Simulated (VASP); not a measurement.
Write the native input for VASP 6.6.1 that does the following.

| Property | Result |
| --- | --- |
| Task | single point |
| Functional | r2SCAN |
| Potentials or basis | VASP PAW PBE potentials, release 64 (Li_sv, Te, Tl_d) |
| Cutoff | 520 eV |
| k mesh | 6 × 6 × 4 |
| Occupations | gaussian, width 0.01 eV |
| Spin | no spin polarisation |
| Dipole correction | no |
| Further INCAR settings | ALGO = Normal; EDIFF = 1e-06; NBANDS = 22 |

The system is LiTlTe2.

```xyz
4
Lattice="4.5980 0.0000 0.0000 0.0000 4.5980 0.0000 0.0000 0.0000 6.4735" Properties=species:S:1:pos:R:3 pbc="T T T"
Li    0.0000    0.0000    0.0000
Te    0.0000    2.2990    1.4948
Te    2.2990    0.0000    4.9786
Tl    2.2990    2.2990    3.2367
```

These files were run (other wordings do the same):

POSCAR

```
LiTlTe2
1.0
    4.5980007743      0.0000000000      0.0000000000
    0.0000000000      4.5980007743      0.0000000000
    0.0000000000      0.0000000000      6.4734597558
Li Te Tl
1 2 1
Direct
    0.0000000000      0.0000000000      0.0000000000
    0.0000000000      0.5000000000      0.2309160861
    0.5000000000      0.0000000000      0.7690839139
    0.5000000000      0.5000000000      0.5000000000
```

INCAR.step1

```
PREC = Accurate
ENCUT = 520
ISMEAR = 0
SIGMA = 0.01
LREAL = False
LASPH = True
NELM = 80
NBANDS = 22
GGA = PE
ALGO = Normal
EDIFF = 1E-4
LWAVE = True
LCHARG = False
```

INCAR.step2

```
PREC = Accurate
ENCUT = 520
EDIFF = 1E-6
ISMEAR = 0
SIGMA = 0.01
LREAL = False
LASPH = True
NELM = 80
ALGO = Normal
ISIF = 2
LWAVE = False
LCHARG = False
METAGGA = R2SCAN
LMIXTAU = True
NBANDS = 22
ISTART = 1
```

KPOINTS

```
Automatic mesh
0
Gamma
  6 6 4
```

Potentials or basis: VASP PAW PBE potentials, release 64 (Li_sv, Te, Tl_d).

The run is started by

```sh
$ cat potpaw_PBE.64/Li_sv/POTCAR potpaw_PBE.64/Te/POTCAR potpaw_PBE.64/Tl_d/POTCAR > POTCAR
$ cp INCAR.step1 INCAR
$ mpirun -np 1 vasp_std > vasp.out
$ cp INCAR.step2 INCAR
$ mpirun -np 1 vasp_std > vasp.out
```

Results of the run:

```
Largest force          : 0.003 eV/Å
Band gap on the k mesh : 0.39 eV
```

Caveat: the PAW data sets were made with another functional, which shifts forces and pressure a little; spin-orbit coupling is left out, which moves the levels of the heavy elements.

Run time: 4.3 min on 1 thread of Intel Xeon 8481C (shared host), peak memory 0.31 GiB.
